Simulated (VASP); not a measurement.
# YP3 (I4/mmm) in VASP: relaxation of cell and atoms with PBE

Aim: the relaxation of cell and atoms of YP3 with PBE.

All numbers are computed with VASP 6.6.1; they aren't measurements. Logs are shortened: lines on timing, memory, paths and dates and some standing lists are left out, and cuts for length are marked.

**1. The cell of the first run**

It takes space group I4/mmm (No. 139, tetragonal). The conventional cell has a = 3.891 Å, b = 3.891 Å, c = 9.463 Å, α = 90.00°, β = 90.00°, γ = 90.00°. Within 3.6 Å of Y (site symmetry 4/mmm) lie 12 P at 2.75 to 3.06 Å. P (site symmetry 4/mmm) has 4 Y at 2.75 Å and 8 P at 3.06 Å within 3.6 Å. P (site symmetry -4m2) has 8 P at 2.75 to 3.06 Å and 4 Y at 3.06 Å within 3.6 Å.

**2. Relaxation of cell and atoms, PBE**

INCAR reads:

```
PREC     = Accurate       # precision mode
ENCUT    = 600            # plane-wave cutoff, eV
EDIFF    = 1E-6           # SCF threshold, eV
ISMEAR   = 0              # smearing method
SIGMA    = 0.1            # smearing width, eV
LREAL    = F              # projectors in reciprocal space
LASPH    = T              # aspherical terms in the spheres
NELM     = 100            # most SCF steps
ALGO     = Normal         # electronic algorithm
ISIF     = 3              # what is computed and relaxed
LWAVE    = F              # write WAVECAR
LCHARG   = F              # write CHGCAR
GGA      = PE             # functional
IBRION   = 2              # ionic algorithm
NSW      = 100            # ionic steps
EDIFFG   = -0.01          # ionic threshold
```

KPOINTS reads:

```
Automatic mesh
0
Gamma
  16 16 16
```

POSCAR reads:

```
YP3
1.0
   -1.9457212184      1.9457212184      4.7313656079
    1.9457212184     -1.9457212184      4.7313656079
    1.9457212184      1.9457212184     -4.7313656079
Y P
1 3
Direct
    0.0000000000      0.0000000000      0.0000000000
    0.5000000000      0.5000000000      0.0000000000
    0.2500000000      0.7500000000      0.5000000000
    0.7500000000      0.2500000000      0.5000000000
```

Potentials or basis: VASP PAW PBE potentials, release 64 (Y_sv, P).

Started as:

```console
$ cat potpaw_PBE.64/Y_sv/POTCAR potpaw_PBE.64/P/POTCAR > POTCAR
$ mpirun -np 1 vasp_std > vasp.out
```

OUTCAR:

```text
PREC = Accurate
   ENCUT = 600
   EDIFF = 1E-6
   ISMEAR = 0
   LREAL = F
   LASPH = T
   NELM = 100
   ISIF = 3
   GGA = PE
   IBRION = 2
   NSW = 100
   EDIFFG = -0.01

 ion  position               nearest neighbor table
   1  0.000  0.000  0.000-   2 2.75   2 2.75   2 2.75   2 2.75   4 3.06   4 3.06   3 3.06   3 3.06
                             4 3.06   3 3.06   4 3.06   3 3.06
   2  0.500  0.500  0.000-   1 2.75   1 2.75   1 2.75   1 2.75
   3  0.250  0.750  0.500-   4 2.75   4 2.75   4 2.75   4 2.75   1 3.06   1 3.06   1 3.06   1 3.06

   4  0.750  0.250  0.500-   3 2.75   3 2.75   3 2.75   3 2.75   1 3.06   1 3.06   1 3.06   1 3.06

  LATTYP: Found a body centered tetragonal cell.
 ALAT       =     3.8914424368
 C/A-ratio  =     2.4316770374

  Lattice vectors:

 A1 = (  -1.9457212184,   1.9457212184,   4.7313656079)
 A2 = (   1.9457212184,  -1.9457212184,   4.7313656079)
 A3 = (   1.9457212184,   1.9457212184,  -4.7313656079)

Analysis of symmetry for initial positions (statically):
=====================================================================
 Subroutine PRICEL returns:
 Original cell was already a primitive cell.

 Routine SETGRP: Setting up the symmetry group for a
 body centered tetragonal supercell.

 Subroutine GETGRP returns: Found 16 space group operations
 (whereof 16 operations were pure point group operations)
 out of a pool of 16 trial point group operations.

The static configuration has the point symmetry D_4h.

Analysis of symmetry for dynamics (positions and initial velocities):
=====================================================================
 Subroutine PRICEL returns:
 Original cell was already a primitive cell.

 Routine SETGRP: Setting up the symmetry group for a
 body centered tetragonal supercell.

 Subroutine GETGRP returns: Found 16 space group operations
 (whereof 16 operations were pure point group operations)
 out of a pool of 16 trial point group operations.

The dynamic configuration has the point symmetry D_4h.

 Subroutine INISYM returns: Found 16 space group operations
 (whereof 16 operations are pure point group operations),
 and found     1 'primitive' translations

----------------------------------------------------------------------------------------

                                     Primitive cell

  volume of cell :      71.6486

  direct lattice vectors                    reciprocal lattice vectors
    -1.945721218  1.945721218  4.731365608     0.000000000  0.256974121  0.105677735
     1.945721218 -1.945721218  4.731365608     0.256974121  0.000000000  0.105677735
     1.945721218  1.945721218 -4.731365608     0.256974121  0.256974121  0.000000000

  length of vectors
     5.473342912  5.473342912  5.473342912     0.277855147  0.277855147  0.363416287

  position of ions in fractional coordinates (direct lattice)
     0.000000000  0.000000000  0.000000000
     0.500000000  0.500000000  0.000000000
     0.250000000  0.750000000  0.500000000
     0.750000000  0.250000000  0.500000000

  ion indices of the primitive-cell ions
   primitive index   ion index
                 1           1
                 2           2
                 3           3
                 4           4

----------------------------------------------------------------------------------------

 KPOINTS: Automatic mesh

Automatic generation of k-mesh.
 Grid dimensions read from file:
 generate k-points for:   16   16   16

 Generating k-lattice:

  Cartesian coordinates                     Fractional coordinates (reciprocal lattice)
     0.000000000  0.016060883  0.006604858     0.062500000  0.000000000 -0.000000000
     0.016060883  0.000000000  0.006604858     0.000000000  0.062500000 -0.000000000
     0.016060883  0.016060883  0.000000000     0.000000000  0.000000000  0.062500000

  Length of vectors
     0.017365947  0.017365947  0.022713518

  Shift w.r.t. Gamma in fractional coordinates (k-lattice)
     0.000000000  0.000000000  0.000000000

 Subroutine IBZKPT returns following result:
 ===========================================

 Found    349 irreducible k-points:

 Following reciprocal coordinates:
            Coordinates               Weight
  0.000000  0.000000  0.000000      1.000000
  0.062500  0.000000 -0.000000      8.000000
  0.125000  0.000000 -0.000000      8.000000
  0.187500  0.000000 -0.000000      8.000000
  0.250000  0.000000 -0.000000      8.000000
  0.312500  0.000000 -0.000000      8.000000
[... 16 lines left out ...]
 -0.125000  0.062500  0.000000     16.000000
 -0.062500  0.062500  0.000000      4.000000
 [... further k-points ...]
   k-points           NKPTS =    349   k-points in BZ     NKDIM =    349   number of bands    NBANDS=     17
   number of dos      NEDOS =    301   number of ions     NIONS =      4
   total plane-waves  NPLWV = 110592
   dimension x,y,z NGX =    48 NGY =   48 NGZ =   48
   dimension x,y,z NGXF=    96 NGYF=   96 NGZF=   96
   ions per type =               1   3
   NGX,Y,Z   is equivalent  to a cutoff of  14.58, 14.58, 14.58 a.u.
   NGXF,Y,Z  is equivalent  to a cutoff of  29.16, 29.16, 29.16 a.u.
 SYSTEM =  unknown system
   PREC   = accura    normal or accurate (medium, high low for compatibility)
   ISTART =      0    job   : 0-new  1-cont  2-samecut
   ICHARG =      2    charge: 1-file 2-atom 10-const
   ISPIN  =      1    spin polarized calculation?
   LNONCOLLINEAR =      F non collinear calculations
   LSORBIT =      F    spin-orbit coupling
   LASPH  =      T    aspherical Exc in radial PAW
   ENCUT  =  600.0 eV  44.10 Ry    6.64 a.u.  10.93 10.93 10.93*2*pi/ulx,y,z
   NELM   =    100;   NELMIN=  2; NELMDL= -5     # of ELM steps
   EDIFF  = 0.1E-05   stopping-criterion for ELM
   LREAL  =      F    real-space projection
   EDIFFG = -.1E-01   stopping-criterion for IOM
   NSW    =    100    number of steps for IOM
   IBRION =      2    ionic relax: 0-MD 1-quasi-New 2-CG
   NFREE  =      1    steps in history (QN), initial steepest desc. (CG)
   ISIF   =      3    stress and relaxation
   ISYM   =      2    0-nonsym 1-usesym 2-fastsym
   POTIM  = 0.5000    time-step for ionic-motion
   TEBEG  =    0.0;   TEEND  =   0.0 temperature during run
   PSTRESS=    0.0 pullay stress
   NELECT =      26.0000    total number of electrons
   NUPDOWN=      -1.0000    fix difference up-down
   EMIN   =  10.00;   EMAX   =-10.00  energy-range for DOS
   EFERMI =   0.00;   METHOD = LEGACY
   ISMEAR =     0;   SIGMA  =   0.10  broadening in eV -4-tet -1-fermi 0-gaus
   EFERMI_NEDOS =   21; number of points for ismear=-14 and -15
   IALGO  =     38    algorithm
   IMIX   =      4    mixing-type and parameters
     AMIX     =   0.40;   BMIX     =  1.00
     AMIX_MAG =   1.60;   BMIX_MAG =  1.00
  volume/ion in A,a.u.               =      17.91       120.88
  Fermi-wavevector in a.u.,A,eV,Ry     =   1.167697  2.206627 18.551754  1.363515
  Thomas-Fermi vector in A             =   2.304193
   LORBIT       =      0    0 simple, 1 ext, 2 COOP (PROOUT), +10 PAW based schemes
   GGA     = PE    functional components
   LHFCALC =     F    Hartree Fock is set to
   AEXX    =    0.0000 exact exchange contribution
   IVDW    =     0    specifies the selected vdW correction
   LEPSILON=     F    determine dielectric tensor
   LRPA    =     F    only Hartree local field effects (RPA)
 conjugate gradient relaxation of ions
 non-spin polarized calculation
 Gauss-broadening in eV      SIGMA  =   0.10
  energy-cutoff  :      600.00
  volume of cell :       71.65
 maximum number of plane-waves:      2408
 NGX is ok and might be reduce to    48

--------------------------------------- Ionic step        1  -------------------------------------------

 number of electron      26.0000000 magnetization

 Free energy of the ion-electron system (eV)
  ---------------------------------------------------
  ext. energy  EPLUGINS =         0.00000000
  ---------------------------------------------------
  free energy    TOTEN  =       -24.03624081 eV

  energy without entropy =      -24.02506001  energy(sigma->0) =      -24.03065041

------------------------ aborting loop because EDIFF is reached ----------------------------------------

  FORCE on cell =-STRESS in cart. coord.  units (eV):
  Direction    XX          YY          ZZ          XY          YZ          ZX
  --------------------------------------------------------------------------------------
  -------------------------------------------------------------------------------------
  Total       -0.4845752     -0.4845752      0.5838624      0.0000000      0.0000000      0.0000000
  in kB      -10.8358763    -10.8358763     13.0560959      0.0000000      0.0000000      0.0000000
  external PRESSURE =      -2.8718856 kB  Pullay stress =       0.0000000 kB
[... 175 lines left out ...]
  energy  without entropy=      -24.0361772044  energy(sigma->0) =      -24.04120244

--------------------------------------- Ionic step        6  -------------------------------------------

 number of electron      26.0000000 magnetization

 Free energy of the ion-electron system (eV)
  ---------------------------------------------------
  ext. energy  EPLUGINS =         0.00000000
  ---------------------------------------------------
  free energy    TOTEN  =       -24.04626267 eV

  energy without entropy =      -24.03613157  energy(sigma->0) =      -24.04119712

 E-fermi :   6.9578     XC(G=0): -10.9005

 val. band max:        6.9566235605   @ k =  -0.3125  -0.3750   0.1875
 cond. band min:       6.9617182018   @ k =   0.4375   0.0000  -0.0000
 fundamental gap:      0.0050946413
 Fermi energy:         6.9577812802

 k-point     1 :       0.0000    0.0000    0.0000
  band No.  band energies     occupation
      1     -35.0463      2.00000
      2     -15.1840      2.00000
      3     -15.0597      2.00000
      4     -15.0597      2.00000
      5      -6.5702      2.00000
      6      -2.3407      2.00000
[... 9 lines left out ...]
     16      10.7779      0.00000
     17      10.8216      0.00000
[... 443 lines left out ...]
      1     -35.0454      2.00000
      2     -15.1822      2.00000
      3     -15.0706      2.00000
      4     -15.0667      2.00000
      5      -6.4913      2.00000
      6      -2.2876      2.00000
[... 9 lines left out ...]
     16      10.0180      0.00000
     17      10.8089      0.00000

 [... further k-points ...]

------------------------ aborting loop because EDIFF is reached ----------------------------------------

  FORCE on cell =-STRESS in cart. coord.  units (eV):
  Direction    XX          YY          ZZ          XY          YZ          ZX
  --------------------------------------------------------------------------------------
  -------------------------------------------------------------------------------------
  Total       -0.0098765     -0.0098765     -0.0014427      0.0000000     -0.0000000     -0.0000000
  in kB       -0.2203268     -0.2203268     -0.0321835      0.0000000     -0.0000000     -0.0000000
  external PRESSURE =      -0.1576124 kB  Pullay stress =       0.0000000 kB
[... 19 lines left out ...]
  FREE ENERGIE OF THE ION-ELECTRON SYSTEM (eV)
  ---------------------------------------------------
  free  energy   TOTEN  =       -24.0462626744 eV

  energy  without entropy=      -24.0361315711  energy(sigma->0) =      -24.04119712

 reached required accuracy - stopping structural energy minimisation
```

Run time: 71 min. Hardware: 1 thread of Intel Xeon 6975P-C (Granite Rapids), shared host; peak memory 0.78 GiB.

Results:

| Property | Result |
| --- | --- |
| Free energy | -24.0463 eV |
| Relaxed volume | 17.96 Å³/atom |
| Relaxed cell | a = 5.540 Å, b = 5.540 Å, c = 5.540 Å, α = 139.23°, β = 139.23°, γ = 59.02° |
| Space group after relaxing (to 0.1 Å) | I4/mmm (No. 139) |
| Energy gained by relaxing | 2.5 meV/atom |
| Ionic steps | 6 |
| Pressure after relaxing | 0.0 GPa |
| Band gap on the k mesh | zero (bands 13 and 14 overlap by 2.14 eV) |

Step by step:
| step | energy change (eV) | largest force (eV/Å) | pressure (GPa) | volume (Å³) |
| --- | --- | --- | --- | --- |
| 1 | 0.0000 | 0.0000 | -0.29 | 71.65 |
| 2 | -0.0069 | 0.0000 | 0.37 | 71.31 |
| 3 | -0.0080 | 0.0000 | 0.79 | 71.10 |
| 4 | -0.0099 | 0.0000 | -0.08 | 71.93 |
| 5 | -0.0100 | 0.0000 | 0.08 | 71.77 |
| 6 | -0.0100 | 0.0000 | -0.02 | 71.82 |

Final structure:
```
Y P
1.0
    -1.92979    1.92979    4.82134
     1.92979   -1.92979    4.82134
     1.92979    1.92979   -4.82134
Y P
1 3
Direct
  0.00000 0.00000 0.00000
  0.50000 0.50000 0.00000
  0.25000 0.75000 0.50000
  0.75000 0.25000 0.50000
```

Levels at points of the mesh, in eV from the Fermi level:
| k point | band 11 | band 12 | band 13 | band 14 | band 15 | band 16 |
| --- | --- | --- | --- | --- | --- | --- |
| (0.00, 0.00, 0.00) | -2.21 | -0.87 | -0.87 | 1.25 | 2.28 | 3.82 |
| (0.50, 0.00, 0.00) | -1.61 | -1.32 | -1.10 | -0.93 | -0.34 | 2.54 |
| (0.50, 0.50, 0.00) | -3.07 | -1.46 | -0.48 | 2.06 | 2.99 | 3.21 |
| (0.50, 0.50, 0.50) | -0.29 | 0.24 | 0.24 | 0.47 | 0.57 | 1.63 |
